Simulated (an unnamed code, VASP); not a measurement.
# BaTiO3: VASP beside the unnamed code

```
CELL_PARAMETERS angstrom
3.99227 0.00000 0.00000
0.00000 3.99227 0.00000
0.00000 0.00000 3.99227
ATOMIC_POSITIONS crystal
Ba 0.00000 0.00000 0.00000
Ti 0.50000 0.50000 0.50000
O 0.50000 0.50000 0.00000
O 0.00000 0.50000 0.50000
O 0.50000 0.00000 0.50000
```

Alike in both runs: functional PBE; dispersion D3(BJ); k mesh 8 × 8 × 8; occupations gaussian, width 0.02 eV; no spin polarisation.

The unnamed code relaxed the structure, and its values are those at the end. VASP's run is a single point on that final structure, the one shown.

|  | VASP | unnamed code |
| --- | --- | --- |
| version | VASP 6.6.1 | unnamed code |
| potentials or method | VASP PAW PBE potentials, release 64 (Ba_sv, Ti_sv, O_h) | scalar-relativistic, plane waves, PAW |
| plane-wave cutoff (eV) | 1340 | 420 |
| valence electrons in the cell | 40 | 40 |

|  | VASP | unnamed code | unnamed code less VASP |
| --- | --- | --- | --- |
| gap on the k mesh at the Fermi level (eV) | 1.77 | 1.83 | +0.062 |
| least direct gap on the mesh (eV) | 1.90 | 1.93 | +0.024 |
| pressure (GPa) | 1.7 | 0.0 | -1.67 |

Spin-orbit coupling is off throughout.

Cost of the runs:

- unnamed code: 34 s of wall time on 1 thread of an Arm Neoverse V1, started by `dft run input.yaml --threads 1 --pin off --max-ram 3072MiB --backend cpu --events-out ev --progress --plain --runs-dir out`.

Each run was timed once on a shared host, so it is rough. The unnamed code's time covers its whole relaxation, of 7 steps. The unnamed code was a development build. These times show the scale of the cost.
